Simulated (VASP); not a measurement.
# MgO (Fm-3m) in VASP: a series of runs, part 2 of 2

VASP 6.6.1. The steps go on from the part before.

## (4) Relaxation of cell and atoms, PBEsol, target pressure 13.3 GPa, at which the enthalpy is minimised

This run uses another cell than the first one, of 9.37 Å³/atom.

INCAR reads:

```
ALGO = Normal ; EDIFF = 1E-7
EDIFFG = -0.05 ; ENCUT = 600
GGA = PS ; GGA_COMPAT = False
IBRION = 2 ; ISIF = 3
ISMEAR = 0 ; LASPH = True
LCHARG = False ; LREAL = False
LWAVE = False ; NELM = 120
NELMIN = 4 ; NSW = 80
PREC = Accurate ; PSTRESS = 133.0
SIGMA = 0.1
```

KPOINTS reads:

```
k-points
0
Gamma
  8 8 8
```

POSCAR reads:

```
MgO
1.0
    0.0000000000      2.1085000000      2.1085000000
    2.1085000000      0.0000000000      2.1085000000
    2.1085000000      2.1085000000      0.0000000000
Mg O
1 1
Direct
    0.0000000000      0.0000000000      0.0000000000
    0.5000000000      0.5000000000      0.5000000000
```

Potentials or basis: VASP PAW PBE potentials, release 64 (Mg, O).

Run with:

```bash
> cat potpaw_PBE.64/Mg/POTCAR potpaw_PBE.64/O/POTCAR > POTCAR
> mpirun -np 1 vasp_std > vasp.out
```

OUTCAR:

```text
EDIFF = 1E-7
   EDIFFG = -0.05
   ENCUT = 600
   GGA = PS
   IBRION = 2
   ISIF = 3
   ISMEAR = 0
   LASPH = True
   LREAL = False
   NELM = 120
   NELMIN = 4
   NSW = 80
   PREC = Accurate
   PSTRESS = 133.0

 ion  position               nearest neighbor table
   1  0.000  0.000  0.000-   2 2.11   2 2.11   2 2.11   2 2.11   2 2.11   2 2.11
   2  0.500  0.500  0.500-   1 2.11   1 2.11   1 2.11   1 2.11   1 2.11   1 2.11

  LATTYP: Found a face centered cubic cell.
 ALAT       =     4.2170000000

  Lattice vectors:

 A1 = (   0.0000000000,   2.1085000000,   2.1085000000)
 A2 = (   2.1085000000,   0.0000000000,   2.1085000000)
 A3 = (   2.1085000000,   2.1085000000,   0.0000000000)

Analysis of symmetry for initial positions (statically):
=====================================================================
 Subroutine PRICEL returns:
 Original cell was already a primitive cell.

 Routine SETGRP: Setting up the symmetry group for a
 face centered cubic supercell.

 Subroutine GETGRP returns: Found 48 space group operations
 (whereof 48 operations were pure point group operations)
 out of a pool of 48 trial point group operations.
[... 171 lines left out ...]
  -------------------------------------------------------------------------------------
  Total       -0.1212319     -0.1212319     -0.1212319      0.0000000      0.0000000      0.0000000
  in kB      -10.3604004    -10.3604004    -10.3604004      0.0000000      0.0000000      0.0000000
  external PRESSURE =    -143.3604004 kB  Pullay stress =     133.0000000 kB
[... 63 lines left out ...]
--------------------------------------- Ionic step        3  -------------------------------------------

 number of electron       7.9999997 magnetization

 Free energy of the ion-electron system (eV)
  ---------------------------------------------------
  ext. energy  EPLUGINS =         0.00000000
  ---------------------------------------------------
  free energy    TOTEN  =       -12.46603007 eV

  energy without entropy =      -12.46603007  energy(sigma->0) =      -12.46603007

 E-fermi :   4.1534     XC(G=0): -11.6737

 val. band max:        3.6443867035   @ k =   0.0000   0.0000   0.0000
 cond. band min:       9.0314825306   @ k =   0.0000   0.0000   0.0000
 fundamental gap:      5.3870958271
 Fermi energy:         4.1534042264

 k-point     1 :       0.0000    0.0000    0.0000
  band No.  band energies     occupation
      1     -13.9625      2.00000
      2       3.6444      2.00000
      3       3.6444      2.00000
      4       3.6444      2.00000
      5       9.0315      0.00000
      6      19.6883      0.00000
      7      19.6883      0.00000
      8      19.6883      0.00000
[... 243 lines left out ...]
 k-point    24 :      -0.3750    0.2500    0.1250
  band No.  band energies     occupation
      1     -12.2751      2.00000
      2      -0.7159      2.00000
      3       1.5031      2.00000
      4       2.5379      2.00000
      5      13.7046      0.00000
      6      16.4073      0.00000
      7      17.8621      0.00000
      8      21.3397      0.00000

 [... further k-points ...]

------------------------ aborting loop because EDIFF is reached ----------------------------------------

  FORCE on cell =-STRESS in cart. coord.  units (eV):
  Direction    XX          YY          ZZ          XY          YZ          ZX
  --------------------------------------------------------------------------------------
  -------------------------------------------------------------------------------------
  Total        1.4354193      1.4354193      1.4354193     -0.0000000      0.0000000      0.0000000
  in kB      132.5759742    132.5759742    132.5759742     -0.0000000      0.0000000      0.0000000
  external PRESSURE =      -0.4240258 kB  Pullay stress =     133.0000000 kB
[... 21 lines left out ...]
  energy  without entropy=      -12.4660300732  energy(sigma->0) =      -12.46603007

  enthalpy is  TOTEN    =       -11.0260198174 eV   P V=        1.4400102558

 reached required accuracy - stopping structural energy minimisation
```

It took 20 s on 1 thread of Intel Xeon 8259CL, shared host; peak memory 0.15 GiB.

What came out:

| Property | Result |
| --- | --- |
| Free energy | -12.4660 eV |
| Relaxed volume | 8.67 Å³/atom |
| Relaxed cell | a = 2.906 Å, b = 2.906 Å, c = 2.906 Å, α = 60.00°, β = 60.00°, γ = 60.00° |
| Space group after relaxing (to 0.1 Å) | Fm-3m (No. 225) |
| Energy change on relaxing (the run minimises the enthalpy) | +24.7 meV/atom |
| Ionic steps | 3 |
| Pressure after relaxing | 13.3 GPa |
| Band gap on the k mesh | 5.39 eV |

The path:
| step | energy change (eV) | largest force (eV/Å) | pressure (GPa) | volume (Å³) |
| --- | --- | --- | --- | --- |
| 1 | 0.0000 | 0.0000 | -1.04 | 18.75 |
| 2 | 0.1398 | 0.0000 | 24.14 | 16.56 |
| 3 | 0.0493 | 0.0000 | 13.26 | 17.35 |

Final structure:
```
Mg O
1.0
     0.00000    2.05462    2.05462
     2.05462    0.00000    2.05462
     2.05462    2.05462    0.00000
Mg O
1 1
Direct
  0.00000 0.00000 0.00000
  0.50000 0.50000 0.50000
```

Caveat: the cell is relaxed towards a set pressure, so the run minimises the enthalpy, not the energy; the PAW data sets were made with another functional, which shifts forces and pressure a little.

## (5) Relaxation of cell and atoms, PBEsol, target pressure 4.3 GPa, at which the enthalpy is minimised

This run uses another cell than the first one, of 9.37 Å³/atom.

INCAR reads:

```
SYSTEM = MgO
PREC     = Accurate       ! precision mode
ENCUT    = 600            ! plane-wave cutoff, eV
EDIFF    = 1E-7           ! SCF threshold, eV
ISMEAR   = 0              ! smearing method
SIGMA    = 0.1            ! smearing width, eV
LREAL    = .FALSE.        ! projectors in reciprocal space
LASPH    = .TRUE.         ! aspherical terms in the spheres
NELM     = 120            ! most SCF steps
ALGO     = Normal         ! electronic algorithm
ISIF     = 3              ! what is computed and relaxed
LWAVE    = .FALSE.        ! write WAVECAR
LCHARG   = .FALSE.        ! write CHGCAR
GGA      = PS             ! functional
IBRION   = 2              ! ionic algorithm
NSW      = 80             ! ionic steps
EDIFFG   = -0.05          ! ionic threshold
PSTRESS  = 43.0         
GGA_COMPAT= .FALSE.      
NELMIN   = 4
```

KPOINTS reads:

```
regular mesh
0
G
  8 8 8
  0 0 0
```

POSCAR is that of step 4.

Run with:

```bash
> cat potpaw_PBE.64/Mg/POTCAR potpaw_PBE.64/O/POTCAR > POTCAR
> mpirun -np 1 vasp_std > vasp.out
```

It took 13 s on 1 thread of Intel Xeon (Emerald Rapids), shared host; peak memory 0.15 GiB.

Results (log left out):

* Free energy: -12.5096 eV
* Relaxed volume: 9.08 Å³/atom
* Relaxed cell: a = 2.950 Å, b = 2.950 Å, c = 2.950 Å, α = 60.00°, β = 60.00°, γ = 60.00°
* Space group after relaxing (to 0.1 Å): Fm-3m (No. 225)
* Energy change on relaxing (the run minimises the enthalpy): +2.9 meV/atom
* Ionic steps: 3
* Pressure after relaxing: 4.3 GPa
* Band gap on the k mesh: 4.92 eV

The path:
| step | energy change (eV) | largest force (eV/Å) | pressure (GPa) | volume (Å³) |
| --- | --- | --- | --- | --- |
| 1 | 0.0000 | 0.0000 | -1.04 | 18.75 |
| 2 | 0.0142 | 0.0000 | 6.79 | 17.91 |
| 3 | 0.0057 | 0.0000 | 4.31 | 18.16 |

Final structure:
```cif
data_structure
_symmetry_space_group_name_H-M 'P 1'
_symmetry_Int_Tables_number 1
_cell_length_a 2.9503
_cell_length_b 2.9503
_cell_length_c 2.9503
_cell_angle_alpha 60.000
_cell_angle_beta 60.000
_cell_angle_gamma 60.000
_cell_volume 18.16
loop_
_atom_site_label
_atom_site_type_symbol
_atom_site_fract_x
_atom_site_fract_y
_atom_site_fract_z
_atom_site_occupancy
Mg1 Mg 0.00000 0.00000 0.00000 1
O1 O 0.50000 0.50000 0.50000 1
```

Levels at points of the mesh, in eV from the valence-band top:
```csv
k point,band 1,band 2,band 3,band 4,band 5,band 6,band 7,band 8
"(0.00, 0.00, 0.00)",-17.36,0.00,0.00,0.00,4.92,15.79,15.79,15.79
"(0.50, 0.00, 0.00)",-15.97,-4.81,-0.70,-0.70,7.93,12.83,16.47,16.47
"(0.50, 0.50, 0.00)",-15.69,-4.26,-1.41,-1.41,8.95,10.19,13.28,19.28
```

Caveat: the cell is relaxed towards a set pressure, so the run minimises the enthalpy, not the energy; the PAW data sets were made with another functional, which shifts forces and pressure a little.

## (6) Relaxation of cell and atoms, PBEsol

This run uses another cell than the first one, of 9.36 Å³/atom.

INCAR reads:

```
SYSTEM = MgO
ALGO = Normal ; EDIFF = 1E-7
EDIFFG = -0.001 ; ENCUT = 600
GGA = PS ; GGA_COMPAT = .FALSE.
IBRION = 2 ; ISIF = 3
ISMEAR = 0 ; LASPH = .TRUE.
LCHARG = .FALSE. ; LREAL = .FALSE.
LWAVE = .FALSE. ; NELM = 120
NELMIN = 4 ; NSW = 80
PREC = Accurate ; SIGMA = 0.01
```

KPOINTS reads:

```
k-points
0
G
  12 12 12
  0 0 0
```

POSCAR reads:

```
MgO
1.0
    0.0000000000      2.1071294975      2.1071294975
    2.1071294975      0.0000000000      2.1071294975
    2.1071294975      2.1071294975      0.0000000000
Mg O
1 1
Direct
    0.0000000000      0.0000000000      0.0000000000
    0.5000000000      0.5000000000      0.5000000000
```

Potentials or basis: VASP PAW PBE potentials, release 64 (Mg, O).

Run with:

```bash
> cat potpaw_PBE.64/Mg/POTCAR potpaw_PBE.64/O/POTCAR > POTCAR
> mpirun -np 1 vasp_std > vasp.out
```

Wall time 25 s (1 thread of Intel Xeon 8481C, shared host); peak memory 0.15 GiB.

The run converged. Its results:

- Free energy: -12.5156 eV
- Relaxed volume: 9.31 Å³/atom
- Relaxed cell: a = 2.975 Å, b = 2.975 Å, c = 2.975 Å, α = 60.00°, β = 60.00°, γ = 60.00°
- Space group after relaxing (to 0.1 Å): Fm-3m (No. 225)
- Energy gained by relaxing: 0.1 meV/atom
- Ionic steps: 3
- Pressure after relaxing: 0.0 GPa
- Band gap on the k mesh: 4.66 eV

Step by step:
```
step  energy change (eV)  largest force (eV/Å)  pressure (GPa)  volume (Å³)
   1              0.0000                0.0000           -0.73        18.71
   2             -0.0002                0.0000            0.25        18.60
   3             -0.0002                0.0000            0.00        18.63
```

Final structure:
```
CELL_PARAMETERS angstrom
0.00000 2.10392 2.10392
2.10392 0.00000 2.10392
2.10392 2.10392 0.00000
ATOMIC_POSITIONS crystal
Mg 0.00000 0.00000 0.00000
O 0.50000 0.50000 0.50000
```

Levels at points of the mesh, in eV from the valence-band top:
```csv
k point,band 1,band 2,band 3,band 4,band 5,band 6,band 7,band 8
"(0.00, 0.00, 0.00)",-17.22,0.00,0.00,0.00,4.66,15.65,15.65,15.65
"(0.50, 0.00, 0.00)",-15.90,-4.69,-0.67,-0.67,7.77,12.54,16.21,16.21
"(0.50, 0.50, 0.00)",-15.63,-4.16,-1.37,-1.37,8.93,9.91,13.00,18.89
```

Caveat: the PAW data sets were made with another functional, which shifts forces and pressure a little.

## (7) Overview

```tsv
task	cell	k mesh	smearing	gap on the mesh (eV)	pressure (GPa)
single point	a = 2.909 Å, angles 60.0°, 2 atoms	10 × 10 × 10	gaussian 0.02 eV	5.36	12.7
relaxation of cell and atoms	relaxed to 13.3 GPa from a = 2.909 Å, angles 60.0°, 2 atoms	8 × 8 × 8	gaussian 0.1 eV	5.36	12.7
relaxation of cell and atoms	relaxed to 13.3 GPa from a = 2.982 Å, angles 60.0°, 2 atoms	8 × 8 × 8	gaussian 0.1 eV	5.39	13.3
relaxation of cell and atoms	relaxed to 4.3 GPa from a = 2.982 Å, angles 60.0°, 2 atoms	8 × 8 × 8	gaussian 0.1 eV	4.92	4.3
relaxation of cell and atoms	relaxed from a = 2.980 Å, angles 60.0°, 2 atoms	12 × 12 × 12	gaussian 0.01 eV	4.66	0.0
```

Alike in all rows: level PBEsol; potentials or basis VASP PAW PBE potentials, release 64 (Mg, O); no spin polarisation; cutoff (eV) 600.

Caveats: the PAW data sets were made with another functional, which shifts forces and pressure a little; the cell is relaxed towards a set pressure, so the run minimises the enthalpy, not the energy (at least some runs); the cell stands under pressure (at least some runs); the relaxation stopped at its first step, so nothing moved (at least some runs).

Total energies depend on the potentials used, so only differences within one code and one set of settings carry meaning.
